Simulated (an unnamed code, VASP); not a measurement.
# SnSe: VASP beside the unnamed code

```
Sn Se
1.0
     0.00000    3.01000    3.01000
     3.10030    0.00000    3.01000
     3.10030    3.01000    0.00000
Sn Se
1 1
Cartesian
  0.0000 0.0000 0.0000
  3.1003 3.0100 3.0100
```

Change from the starting cell: strain +0.0300 x Voigt [1, 0, 0, 0, 0, 0], atoms carried along.

Alike in both runs: task single point; functional r2SCAN; k mesh 10 × 10 × 10; occupations gaussian, width 0.05 eV; no spin polarisation.

|  | VASP | unnamed code |
| --- | --- | --- |
| version | VASP 6.6.1 | unnamed code |
| potentials or method | VASP PAW PBE potentials, release 64 (Sn_d, Se) | scalar-relativistic, plane waves, PAW |
| plane-wave cutoff (eV) | 520 | 500 |
| valence electrons in the cell | 20 | 30 |

```csv
,VASP,unnamed code,unnamed code less VASP
gap on the k mesh at the Fermi level (eV),0.35,0.35,0.000
least direct gap on the mesh (eV),0.35,0.35,0.000
pressure (GPa),-1.4,-1.4,0.00
"traceless stress, the component that is largest in VASP (GPa)",-1.99,-1.99,+0.005
```

VASP's potentials were made for PBE, not for r2SCAN. With one functional, cell and mesh, what is left measures potentials, basis and numerics. VASP's potentials hold 20 valence electrons a cell and the unnamed code's 30, so a difference there can come from the potentials and not from the codes.

How long it took:

|  | VASP | unnamed code |
| --- | --- | --- |
| wall time | not given | 13 s |
| run on | 1 core | 1 thread |
| processor | Intel Xeon 8259CL | Intel Xeon Platinum 8259CL (Skylake/Cascade Lake) |
| launch command | `mpirun -np 1 vasp_std > vasp.out` | `dft run input.yaml --threads 1 --pin off --max-ram 2560MiB --backend cpu --events-out ev --progress --plain --runs-dir out` |

Each time is that of a single run on a host shared with other jobs, which can slow it. A run may also have computed things that aren't shown. The unnamed code was a development build. These times show the scale of the cost.
